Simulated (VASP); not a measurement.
# MgO (P6_3mc) in VASP: notebook, part 2 of 2

VASP 6.6.1. The steps go on from the part before.

## (4) G0W0 quasiparticle levels, PBE

File POSCAR:

```
MgO
1.0
    3.2882172536      0.0000000000      0.0000000000
   -1.6441086268      2.8476796748      0.0000000000
    0.0000000000      0.0000000000      5.0343661375
Mg O
2 2
Direct
    0.3333333333      0.6666666667     -0.0098385294
    0.6666666667      0.3333333333      0.4901614706
    0.3333333333      0.6666666667      0.3848385294
    0.6666666667      0.3333333333      0.8848385294
```

File INCAR.step1:

```
SYSTEM = MgO
ALGO = Normal
EDIFF = 1E-8
ENCUT = 500
GGA = PE
ISMEAR = 0
LASPH = .True.
LCHARG = .False.
LREAL = .False.
LWAVE = .True.
NELM = 80
PREC = Accurate
SIGMA = 0.01
```

File INCAR.step2:

```
SYSTEM = MgO
ALGO = Exact
EDIFF = 1E-8
ENCUT = 500
GGA = PE
ISMEAR = 0
ISTART = 1
LASPH = .True.
LCHARG = .False.
LOPTICS = .True.
LREAL = .False.
LWAVE = .True.
NBANDS = 131
NELM = 1
PREC = Accurate
SIGMA = 0.01
```

File INCAR.step3:

```
SYSTEM = MgO
ALGO = EVGW0
EDIFF = 1E-8
ENCUT = 500
ENCUTGW = 60
GGA = PE
ISMEAR = 0
ISTART = 1
LASPH = .True.
LCHARG = .False.
LREAL = .False.
LWAVE = .False.
NBANDS = 131
NBANDSGW = 16
NELMGW = 1
NOMEGA = 48
PREC = Accurate
PRECFOCK = Fast
SIGMA = 0.01
```

File KPOINTS:

```
k-points
0
Gamma
  6 6 2
  0 0 0
```

Potentials or basis: VASP PAW PBE potentials, release 64 (Mg_GW, O_GW).

The run is started by

```sh
cat potpaw_PBE.64/Mg_GW/POTCAR potpaw_PBE.64/O_GW/POTCAR > POTCAR
cp INCAR.step1 INCAR
mpirun -np 1 vasp_std > vasp.out
cp INCAR.step2 INCAR
mpirun -np 1 vasp_std > vasp.out
cp INCAR.step3 INCAR
mpirun -np 1 vasp_std > vasp.out
```

OUTCAR:

```text
SYSTEM = MgO
   EDIFF = 1E-8
   ENCUT = 500
   ENCUTGW = 60
   GGA = PE
   ISMEAR = 0
   ISTART = 1
   LASPH = .True.
   LREAL = .False.
   NELMGW = 1
   PREC = Accurate
   PRECFOCK = Fast

 ion  position               nearest neighbor table
   1  0.333  0.667  0.990-   4 1.97   4 1.97   4 1.97   3 1.99
   2  0.667  0.333  0.490-   3 1.97   3 1.97   3 1.97   4 1.99
   3  0.333  0.667  0.385-   2 1.97   2 1.97   2 1.97   1 1.99
   4  0.667  0.333  0.885-   1 1.97   1 1.97   1 1.97   2 1.99

  LATTYP: Found a hexagonal cell.
 ALAT       =     3.2882172536
 C/A-ratio  =     1.5310320910

  Lattice vectors:

 A1 = (   3.2882172536,   0.0000000000,   0.0000000000)
 A2 = (  -1.6441086268,   2.8476796748,   0.0000000000)
 A3 = (   0.0000000000,   0.0000000000,   5.0343661375)

Analysis of symmetry for initial positions (statically):
=====================================================================
 Subroutine PRICEL returns:
 Original cell was already a primitive cell.

 Routine SETGRP: Setting up the symmetry group for a
 hexagonal supercell.

 Subroutine GETGRP returns: Found 12 space group operations
 (whereof  6 operations were pure point group operations)
 out of a pool of 24 trial point group operations.

The static configuration has the point symmetry C_3v.
 The point group associated with its full space group is C_6v.

Analysis of symmetry for dynamics (positions and initial velocities):
=====================================================================
 Subroutine PRICEL returns:
 Original cell was already a primitive cell.

 Routine SETGRP: Setting up the symmetry group for a
 hexagonal supercell.

 Subroutine GETGRP returns: Found 12 space group operations
 (whereof  6 operations were pure point group operations)
 out of a pool of 24 trial point group operations.

[... 93 lines left out ...]
   NELM   =     60;   NELMIN=  2; NELMDL=  0     # of ELM steps
   EDIFF  = 0.1E-07   stopping-criterion for ELM
   LREAL  =      F    real-space projection
   EDIFFG = 0.1E-06   stopping-criterion for IOM
   NSW    =      0    number of steps for IOM
   IBRION =     -1    ionic relax: 0-MD 1-quasi-New 2-CG
   NFREE  =      0    steps in history (QN), initial steepest desc. (CG)
   ISIF   =      0    stress and relaxation
   ISYM   =      3    0-nonsym 1-usesym 2-fastsym
   POTIM  = 0.5000    time-step for ionic-motion
   TEBEG  =    0.0;   TEEND  =   0.0 temperature during run
   PSTRESS=    0.0 pullay stress
   NELECT =      16.0000    total number of electrons
   NUPDOWN=      -1.0000    fix difference up-down
   EMIN   =  10.00;   EMAX   =-10.00  energy-range for DOS
   EFERMI =   0.00;   METHOD = LEGACY
   ISMEAR =     0;   SIGMA  =   0.01  broadening in eV -4-tet -1-fermi 0-gaus
   EFERMI_NEDOS =   21; number of points for ismear=-14 and -15
   IALGO  =     38    algorithm
   IMIX   =      4    mixing-type and parameters
     AMIX     =   0.40;   BMIX     =  1.00
     AMIX_MAG =   1.60;   BMIX_MAG =  1.00
  volume/ion in A,a.u.               =      11.79        79.53
  Fermi-wavevector in a.u.,A,eV,Ry     =   1.141956  2.157984 17.742859  1.304063
  Thomas-Fermi vector in A             =   2.278655
   LORBIT       =      0    0 simple, 1 ext, 2 COOP (PROOUT), +10 PAW based schemes
   GGA     = PE    functional components
   LHFCALC =     T    Hartree Fock is set to
   PRECFOCK=fast      Normal, Fast or Accurate (Low or Medium for compatibility)
   ENCUT4O =  -1.0   cutoff for four orbital integrals eV
   NKREDX  =     1    reduce k-point grid by
   NKREDY  =     1    reduce k-point grid by
   NKREDZ  =     1    reduce k-point grid by
   AEXX    =    1.0000 exact exchange contribution
   HFSCREEN=    0.0000 screening length (either q_TF or 0.3 A-1)
   HFSCREENC=   0.0000 screening length for correlation (either q_TF or 0.3 A-1)
   ENCUTFOCK=  -1.0 apply spherical cutoff to Coloumb kernel
   IVDW    =     0    specifies the selected vdW correction
   LEPSILON=     F    determine dielectric tensor
   LRPA    =     F    only Hartree local field effects (RPA)
   LRPAFORCE           =     F    calculate RPA forces
   ENCUTGW             =  60.0    cutoff for response function in eV
   ENCUTGWSOFT         =  48.0    soft cutoff for Coulomb kernel in GW response function in eV
   ENCUTLF             =  -1.0    cutoff for local field effects
   NELMGW              =     1    number of iterations in solving QP/BSE equation
   NELMHF              =     1    number of iterations in the inner HF iteration
   NKREDLFX            =     1    NKREDLFY  =   1   NKREDLFZ  =   1
 non-spin polarized calculation
 Gauss-broadening in eV      SIGMA  =   0.01
  energy-cutoff  :      500.00
  volume of cell :       47.14
 maximum number of plane-waves:      1212
 NGX is ok and might be reduce to    24
  NGX = 14; NGY = 14; NGZ = 24
   NGX = 11   NGY = 11   NGZ = 19
 maximum number of plane-waves:        54
 NGX is ok and might be reduce to    10

 QP shifts <psi_nk| G(iteration)W_0 |psi_nk>: iteration 1
 for sc-GW calculations column KS-energies equals QP-energies in previous step
 and V_xc(KS)=  KS-energies - (<T + V_ion + V_H > + <T+V_H+V_ion>^1  + <V_x>^1)

 k-point   1 :       0.0000    0.0000    0.0000
  band No.  KS-energies  QP-energies   sigma(KS)   V_xc(KS)     V^pw_x(r,r')   Z            occupation Imag(sigma)

      1     -15.1255     -17.6390     -22.0120     -18.5647     -30.2477       0.7291       2.0000       1.1362
      2     -14.3389     -16.6863     -22.9650     -19.6047     -31.1578       0.6986       2.0000       0.9417
      3      -2.1555      -3.8005     -16.9183     -14.6878     -21.1165       0.7375       2.0000       0.1588
      4       0.4161      -0.8370     -20.2083     -18.5629     -24.4272       0.7616       2.0000       0.1111
      5       0.4161      -0.8370     -20.2083     -18.5629     -24.4272       0.7616       2.0000       0.1111
      6       0.7289      -0.4214     -20.4388     -18.9343     -24.5949       0.7645       2.0000       0.1058
[... 255 lines left out ...]
      2     -14.2990     -16.6701     -23.0442     -19.6804     -31.2314       0.7049       2.0000       0.9396
      3      -1.4654      -3.0015     -17.8591     -15.8002     -22.0560       0.7461       2.0000       0.1435
      4      -1.4654      -3.0015     -17.8591     -15.8002     -22.0560       0.7461       2.0000       0.1435
      5      -0.9716      -2.5171     -17.9894     -15.9426     -22.0607       0.7551       2.0000       0.1286
      6      -0.9716      -2.5171     -17.9894     -15.9426     -22.0607       0.7551       2.0000       0.1286
[... 8 lines left out ...]
     15      17.0426      18.0437      -6.8780      -8.1150      -2.5063       0.8094       0.0000      -0.2415
     16      17.0426      18.0437      -6.8780      -8.1150      -2.5063       0.8094       0.0000      -0.2415
```

It took 9.9 min on 1 thread of Intel Xeon 8259CL, shared host; peak memory 0.63 GiB.

What came out:

| Item | Value |
| --- | --- |
| Band gap on the k mesh, mean-field level | 3.54 eV, direct |
| Quasiparticle gap | 5.40 eV |
| Least direct quasiparticle gap | 5.40 eV |

Caveat: the k points lie up to 0.62 Å⁻¹ apart; bands, screening cutoff and mesh are small and nothing is extrapolated, so the quasiparticle values aren't converged.
